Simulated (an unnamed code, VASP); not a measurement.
# Two plane-wave programs on Mg2Si

Contents of INCAR:

```
ALGO = Normal ; EDIFF = 1E-6
ENCUT = 600 ; GGA = PE
GGA_COMPAT = False ; ISIF = 2
ISMEAR = 0 ; ISYM = 0
LASPH = True ; LCHARG = False
LREAL = False ; LWAVE = False
NBANDS = 11 ; NELM = 120
PREC = Accurate ; SIGMA = 0.01
```

The input KPOINTS:

```
k-points
0
Gamma
  6 6 6
```

POSCAR

```
Mg2Si
1.0
    0.0000000000      3.1689705500      3.1689705500
    3.1689705500      0.0000000000      3.1689705500
    3.1689705500      3.1689705500      0.0000000000
Mg Si
2 1
Direct
    0.2500000000      0.2500000000      0.2500000000
    0.7500000000      0.7500000000      0.7500000000
    0.0000000000      0.0000000000      0.0000000000
```

Input for the unnamed code:

```yaml
crystal:
  lattice:
    - [0.0, 3.16897055, 3.16897055]
    - [3.16897055, 0.0, 3.16897055]
    - [3.16897055, 3.16897055, 0.0]
  atoms:
    - { symbol: Mg, position: [0.25, 0.25, 0.25] }
    - { symbol: Mg, position: [0.75, 0.75, 0.75] }
    - { symbol: Si, position: [0.0, 0.0, 0.0] }
  symmetry: { detect: false }
kpoints:
  mp_grid: { grid: [6, 6, 6] }
hamiltonian:
  xc: pbe
scf:
  occupations: { method: fixed }
  n_extra_bands: 4
output:
  forces: true
  stress: true
  eigenvalues: true
```

Alike in both runs: task single point; functional PBE; k mesh 6 × 6 × 6; no spin polarisation.

|  | VASP | unnamed code |
| --- | --- | --- |
| version | VASP 6.6.1 | unnamed code |
| potentials or method | VASP PAW PBE potentials, release 64 (Mg, Si) | plane waves |
| plane-wave cutoff (eV) | 600 | 420 |
| occupations | gaussian, width 0.01 eV | fixed |
| valence electrons in the cell | 8 | 24 |

|  | VASP | unnamed code | unnamed code less VASP |
| --- | --- | --- | --- |
| gap on the k mesh at the Fermi level (eV) | 0.19 | 0.20 | +0.002 |
| pressure (GPa) | 0.6 | 0.7 | +0.13 |

VASP's potentials hold 8 valence electrons a cell and the unnamed code's 24, so a difference there can come from the potentials and not from the codes.

Time and hardware:

|  | unnamed code | VASP |
| --- | --- | --- |
| wall time | 1.9 s | not given |
| run on | 4 threads | 1 core |
| processor | Arm Neoverse V2 | Intel Xeon 8259CL |
| launch command | `dft run input.yaml --threads 4 --pin off --max-ram 5529MiB --backend cpu --events-out ev --progress --plain --runs-dir out` | `mpirun -np 1 vasp_std > vasp.out` |

Each time is that of a single run on a shared host, so it is rough. A run may also have computed things that aren't shown. The unnamed code was a development build.
